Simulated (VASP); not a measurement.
Write the native input for VASP 6.6.1 that does the following.

```yaml
Task: relaxation of cell and atoms
Functional: PBE
Potentials_or_basis: VASP PAW PBE potentials, release 64 (K_sv, C)
Cutoff: 600 eV
k_mesh: 6 × 6 × 5
Occupations: gaussian, width 0.2 eV
Spin: no spin polarisation
Dipole_correction: no
Further_INCAR_settings: ALGO = Normal; EDIFF = 1e-07; IBRION = 2; EDIFFG = -0.08; NSW = 36; ISIF = 3
```

The structure of KC lies in POSCAR:

```
KC
1.0
    3.4618207800      0.0000000000      0.0000000000
    0.0000000000      3.4618207800      0.0000000000
    0.0000000000      0.0000000000      4.0397825400
K C
1 1
Direct
    0.5000000000      0.5000000000      0.5000000000
    0.0000000000      0.0000000000      0.0000000000
```

The cell was generated, and may not be a known phase.

These files were run (other wordings do the same):

INCAR

```
  ALGO = Normal
  EDIFF = 1E-7
  EDIFFG = -0.08
  ENCUT = 600
  GGA = PE
  GGA_COMPAT = False
  IBRION = 2
  ISIF = 3
  ISMEAR = 0
  LASPH = True
  LCHARG = False
  LREAL = False
  LWAVE = False
  NELM = 120
  NELMIN = 4
  NSW = 36
  PREC = Accurate
  SIGMA = 0.2
```

KPOINTS

```
k-points
0
Gamma
  6 6 5
```

Potentials or basis: VASP PAW PBE potentials, release 64 (K_sv, C).

The run is started by

```console
$ cat potpaw_PBE.64/K_sv/POTCAR potpaw_PBE.64/C/POTCAR > POTCAR
$ mpirun -np 1 vasp_std > vasp.out
```

It gave:

The relaxed volume is 20.45 Å³/atom and the relaxed cell is a = 3.308 Å, b = 3.308 Å, c = 3.736 Å, α = 90.00°, β = 90.00°, γ = 90.00°. The space group after relaxing (to 0.1 Å) is P4/mmm (No. 123), the energy gained by relaxing is 46.4 meV/atom and the ionic steps are 4. The pressure after relaxing is 0.2 GPa. The band gap on the k mesh is zero (an odd number of electrons rules out a gap without spin polarisation).

Caveat: the volume moved by over 15 % at a fixed basis, so the end points are rough; an odd number of electrons without spin polarisation forces a metal; a magnetic or distorted state may lie lower.

Wall time 47 s on 1 thread of Intel Xeon 8481C, with other jobs on the host, peak memory 0.18 GiB.
